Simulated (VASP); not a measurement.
# WSe2 (P6_3/mmc) in VASP: notebook

Runs on WSe2. Level: PBEsol. Tasks: single point, relaxation of cell and atoms.

Everything below comes from runs of VASP 6.6.1. Logs are shortened: lines on timing, memory, paths and dates and some standing lists are left out, and cuts for length are marked.

**Measured values to compare with.**

From “Time-resolved XUV ARPES with tunable 24–33 eV laser pulses at 30 meV resolution”, 2019, pmc:6684652, for a bulk crystal of WSe2: band gap 1.3 eV (indirect).

The runs below are set against these values where they give the same quantity.

## 1. The cell of the first run

Symmetry: P6_3/mmc, No. 194, hexagonal system. The conventional cell has a = 3.271 Å, b = 3.271 Å, c = 13.223 Å, α = 90.00°, β = 90.00°, γ = 120.00°. Within 3.3 Å of W (site symmetry -6m2) lie 6 Se at 2.52 Å and 6 W at 3.27 Å. Within 3.4 Å of Se (site symmetry 3m) lie 3 W at 2.52 Å and 7 Se at 3.27 to 3.35 Å.

## 2. Single point, PBEsol

The input, INCAR:

```
PREC     = Accurate       # precision mode
ENCUT    = 520            # plane-wave cutoff, eV
EDIFF    = 1E-7           # SCF threshold, eV
ISMEAR   = 0              # smearing method
SIGMA    = 0.01           # smearing width, eV
LREAL    = False          # projectors in reciprocal space
LASPH    = True           # aspherical terms in the spheres
NELM     = 60             # most SCF steps
ALGO     = Normal         # electronic algorithm
ISIF     = 2              # what is computed and relaxed
LWAVE    = False          # write WAVECAR
LCHARG   = False          # write CHGCAR
GGA      = PS             # functional
NBANDS   = 35             # bands
```

The input, KPOINTS:

```
regular mesh
0
Gamma
  8 8 2
```

The input, POSCAR:

```
WSe2
1.0
    3.2711589022      0.0000000000      0.0000000000
   -1.6355794511      2.8329067091      0.0000000000
    0.0000000000      0.0000000000     13.2228302131
W Se
2 4
Direct
    0.3333333333      0.6666666667      0.2500000000
    0.6666666667      0.3333333333      0.7500000000
    0.3333333333      0.6666666667      0.6233887561
    0.6666666667      0.3333333333      0.1233887561
    0.3333333333      0.6666666667      0.8766112439
    0.6666666667      0.3333333333      0.3766112439
```

Potentials or basis: VASP PAW PBE potentials, release 64 (W_sv, Se).

Started as:

```sh
$ cat potpaw_PBE.64/W_sv/POTCAR potpaw_PBE.64/Se/POTCAR > POTCAR
$ mpirun -np 1 vasp_std > vasp.out
```

OUTCAR:

```text
PREC = Accurate
   ENCUT = 520
   EDIFF = 1E-7
   ISMEAR = 0
   LREAL = False
   LASPH = True
   NELM = 60
   ISIF = 2
   GGA = PS

 ion  position               nearest neighbor table
   1  0.333  0.667  0.250-   4 2.52   6 2.52   4 2.52   6 2.52   4 2.52   6 2.52
   2  0.667  0.333  0.750-   3 2.52   5 2.52   3 2.52   5 2.52   3 2.52   5 2.52
   3  0.333  0.667  0.623-   2 2.52   2 2.52   2 2.52
   4  0.667  0.333  0.123-   1 2.52   1 2.52   1 2.52
   5  0.333  0.667  0.877-   2 2.52   2 2.52   2 2.52
   6  0.667  0.333  0.377-   1 2.52   1 2.52   1 2.52

  LATTYP: Found a hexagonal cell.
 ALAT       =     3.2711589022
 C/A-ratio  =     4.0422463746

  Lattice vectors:

 A1 = (   3.2711589022,   0.0000000000,   0.0000000000)
 A2 = (  -1.6355794511,   2.8329067091,   0.0000000000)
 A3 = (   0.0000000000,   0.0000000000,  13.2228302131)

Analysis of symmetry for initial positions (statically):
=====================================================================
 Subroutine PRICEL returns:
 Original cell was already a primitive cell.

 Routine SETGRP: Setting up the symmetry group for a
 hexagonal supercell.

 Subroutine GETGRP returns: Found 24 space group operations
 (whereof 12 operations were pure point group operations)
 out of a pool of 24 trial point group operations.

The static configuration has the point symmetry D_3d.
 The point group associated with its full space group is D_6h.

Analysis of symmetry for dynamics (positions and initial velocities):
=====================================================================
 Subroutine PRICEL returns:
 Original cell was already a primitive cell.

 Routine SETGRP: Setting up the symmetry group for a
 hexagonal supercell.

 Subroutine GETGRP returns: Found 24 space group operations
 (whereof 12 operations were pure point group operations)
 out of a pool of 24 trial point group operations.

The dynamic configuration has the point symmetry D_3d.
 The point group associated with its full space group is D_6h.

 Subroutine INISYM returns: Found 24 space group operations
 (whereof 12 operations are pure point group operations),
 and found     1 'primitive' translations

----------------------------------------------------------------------------------------

                                     Primitive cell

  volume of cell :     122.5345

  direct lattice vectors                    reciprocal lattice vectors
[... 93 lines left out ...]
   NSW    =      0    number of steps for IOM
   IBRION =     -1    ionic relax: 0-MD 1-quasi-New 2-CG
   NFREE  =      0    steps in history (QN), initial steepest desc. (CG)
   ISIF   =      2    stress and relaxation
   ISYM   =      2    0-nonsym 1-usesym 2-fastsym
   POTIM  = 0.5000    time-step for ionic-motion
   TEBEG  =    0.0;   TEEND  =   0.0 temperature during run
   PSTRESS=    0.0 pullay stress
   NELECT =      52.0000    total number of electrons
   NUPDOWN=      -1.0000    fix difference up-down
   EMIN   =  10.00;   EMAX   =-10.00  energy-range for DOS
   EFERMI =   0.00;   METHOD = LEGACY
   ISMEAR =     0;   SIGMA  =   0.01  broadening in eV -4-tet -1-fermi 0-gaus
   EFERMI_NEDOS =   21; number of points for ismear=-14 and -15
   IALGO  =     38    algorithm
   IMIX   =      4    mixing-type and parameters
     AMIX     =   0.40;   BMIX     =  1.00
     AMIX_MAG =   1.60;   BMIX_MAG =  1.00
  volume/ion in A,a.u.               =      20.42       137.82
  Fermi-wavevector in a.u.,A,eV,Ry     =   1.230240  2.324816 20.592287  1.513490
  Thomas-Fermi vector in A             =   2.365096
   LORBIT       =      0    0 simple, 1 ext, 2 COOP (PROOUT), +10 PAW based schemes
   GGA     = PS    functional components
   LHFCALC =     F    Hartree Fock is set to
   AEXX    =    0.0000 exact exchange contribution
   IVDW    =     0    specifies the selected vdW correction
   LEPSILON=     F    determine dielectric tensor
   LRPA    =     F    only Hartree local field effects (RPA)
 non-spin polarized calculation
 Gauss-broadening in eV      SIGMA  =   0.01
  energy-cutoff  :      520.00
  volume of cell :      122.53
 maximum number of plane-waves:      3332
   NGX = 13   NGY = 13   NGZ = 49

 number of electron      51.9999994 magnetization

 Free energy of the ion-electron system (eV)
  ---------------------------------------------------
  ext. energy  EPLUGINS =         0.00000000
  ---------------------------------------------------
  free energy    TOTEN  =       -46.55013680 eV

  energy without entropy =      -46.55013680  energy(sigma->0) =      -46.55013680

 E-fermi :   6.0653     XC(G=0): -10.8334

 val. band max:        5.9490206791   @ k =   0.0000   0.0000   0.0000
 cond. band min:       7.1025375793   @ k =   0.2500   0.1250   0.0000
 fundamental gap:      1.1535169003
 Fermi energy:         6.0653417262

 k-point     1 :       0.0000    0.0000    0.0000
  band No.  band energies     occupation
      1     -68.2231      2.00000
      2     -68.2231      2.00000
      3     -32.4879      2.00000
      4     -32.4879      2.00000
      5     -32.3386      2.00000
      6     -32.3386      2.00000
[... 749 lines left out ...]
     34      10.3974      0.00000
     35      11.6758      0.00000

------------------------ aborting loop because EDIFF is reached ----------------------------------------

  FORCE on cell =-STRESS in cart. coord.  units (eV):
  Direction    XX          YY          ZZ          XY          YZ          ZX
  --------------------------------------------------------------------------------------
  -------------------------------------------------------------------------------------
  Total        0.2834844      0.2834844      0.4032984      0.0000000      0.0000000     -0.0000000
  in kB        3.7066485      3.7066485      5.2732543      0.0000000      0.0000000     -0.0000000
  external PRESSURE =       4.2288504 kB  Pullay stress =       0.0000000 kB

 VOLUME and BASIS-vectors are now :
 -----------------------------------------------------------------------------
  energy-cutoff  :      520.00
  volume of cell :      122.53
      direct lattice vectors                 reciprocal lattice vectors
     3.271158902  0.000000000  0.000000000     0.305702055  0.176497164  0.000000000
    -1.635579451  2.832906709  0.000000000     0.000000000  0.352994328  0.000000000
     0.000000000  0.000000000 13.222830213     0.000000000  0.000000000  0.075626775

 POSITION                                       TOTAL-FORCE (eV/Angst)
 -----------------------------------------------------------------------------------
     -0.00000      1.88860      3.30571        -0.000000      0.000000      0.000000
      1.63558      0.94430      9.91712         0.000000     -0.000000      0.000000
     -0.00000      1.88860      8.24296         0.000000     -0.000000     -0.060849
      1.63558      0.94430      1.63155        -0.000000      0.000000     -0.060849
     -0.00000      1.88860     11.59128         0.000000     -0.000000      0.060849
      1.63558      0.94430      4.97987        -0.000000      0.000000      0.060849
 -----------------------------------------------------------------------------------
    total drift:                               -0.000000      0.000000     -0.000000

  FREE ENERGIE OF THE ION-ELECTRON SYSTEM (eV)
  ---------------------------------------------------
  free  energy   TOTEN  =       -46.5501368029 eV

  energy  without entropy=      -46.5501368029  energy(sigma->0) =      -46.55013680
```

Wall time 47 s (1 thread of AMD EPYC 9R45 (Zen 5), shared host); peak memory 0.23 GiB.

What came out:

```yaml
Free_energy: -46.5501 eV
Pressure: 0.4 GPa
Largest_force: 0.061 eV/Å
Band_gap_on_the_k_mesh: 1.15 eV (least direct gap 1.96 eV)
```

Forces on the atoms (eV/Å):
```
W    0.000  0.000  0.000
W    0.000  0.000  0.000
Se   0.000  0.000 -0.061
Se   0.000  0.000 -0.061
Se   0.000  0.000  0.061
Se   0.000  0.000  0.061
```

Caveat: the PAW data sets were made with another functional, which shifts forces and pressure a little; spin-orbit coupling is left out, which moves the levels of the heavy elements; this functional lacks dispersion, which binds layers or chains, so the pressure and a relaxed spacing across them are unreliable.

[end of part 1 of 3]
